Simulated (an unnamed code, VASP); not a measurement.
**One calculation of MgS, two programs**

```
Mg S
1.0
     4.08032    0.00000    0.00000
    -2.04016    3.53366    0.00000
     0.00000    0.00000    6.73951
Mg S
2 2
Direct
  0.66667 0.33333 0.50078
  0.33333 0.66667 0.00078
  0.66667 0.33333 0.87422
  0.33333 0.66667 0.37422
```

Alike in both runs: task relaxation of cell and atoms; functional PBEsol; k mesh 6 × 6 × 4; occupations gaussian, width 0.02 eV; no spin polarisation.

```csv
,VASP,unnamed code
version,VASP 6.6.1,unnamed code
potentials or method,"VASP PAW PBE potentials, release 64 (Mg, S), cutoff 600 eV","scalar-relativistic, plane waves, PAW"
valence electrons in the cell,16,32
```

VASP gave:

* gap on the k mesh at the Fermi level, each at its own relaxed structure (eV): 3.31
* relaxed volume (Å³/atom): 22.52
* relaxed cell length with the largest relative difference (Å): 6.417

Estimate the unnamed code's values.

gap on the k mesh at the Fermi level, each at its own relaxed structure (eV): 3.31; relaxed volume (Å³/atom): 22.54; relaxed cell length with the largest relative difference (Å): 6.427.

VASP's potentials were made for PBE, not for PBEsol. VASP's potentials hold 16 valence electrons a cell and the unnamed code's 32, so a difference there can come from the potentials and not from the codes.

Cost of the runs:

- unnamed code: 16 s of wall time on 1 thread of an Arm Neoverse V2, started by `dft run input.yaml --threads 1 --pin off --max-ram 2560MiB --backend cpu --events-out ev --progress --plain --runs-dir out`.

Each time is that of a single run on a shared host, so it is rough. The unnamed code's time covers its whole relaxation, of 5 steps. The unnamed code was a development build. These times show the scale of the cost.
